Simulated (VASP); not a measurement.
TaRh3:

```
CELL_PARAMETERS angstrom
3.86584 0.05941 -0.00496
0.05941 3.89170 -0.13423
-0.00496 -0.13423 3.85624
ATOMIC_POSITIONS crystal
Ta 0.00860 0.51625 0.52158
Rh 0.50140 0.98555 0.48550
Rh 0.50746 0.50652 0.97066
Rh 0.96604 0.98434 0.99963
```

Base run:

- Program: VASP 6.6.1
- Functional: PBE
- Potentials or basis: VASP PAW PBE potentials, release 64 (Ta_pv, Rh_pv)
- Cutoff: 400 eV
- k mesh: 5 × 5 × 5
- Occupations: tetrahedron
- Spin: collinear spin, zero start
- Starting moments: [0.0, 0.0, 0.0, 0.0] μB
- Hubbard terms: Rh d U = 2.12 eV

Its results: band gap on the k mesh zero (filled and empty bands overlap); pressure 6.4 GPa; net moment 0.00 μB per cell; largest force 2.061 eV/Å.

Question: The run is repeated on the same cell with these changes: spin from collinear spin, zero start to collinear spin, ferromagnetic start; moments at the start from [0.0, 0.0, 0.0, 0.0] to [0.2, 0.2, 0.2, 0.2]. What comes out?

Answer: Band gap on the k mesh zero (filled and empty bands overlap); pressure 7.0 GPa; net moment 0.00 μB per cell; largest force 2.008 eV/Å.

Caveats: the cell stands under pressure; spin-orbit coupling is left out, which moves the levels of the heavy elements; the U is typed as a test and isn't derived for this compound; forces of over 1 eV/Å act on the atoms, so gaps and moduli don't describe the material at rest; tetrahedron occupations give inexact forces and stress in metals.

Of two timed runs behind this (PBE+U single point; inputs of 4 atoms), the shorter needed 3.7 min of wall time and the longer 4.5 min, on one MPI rank of virtual AMD Turin. Launch command: `mpirun -np 1 vasp_std > vasp.out`. The hosts were shared with other jobs.
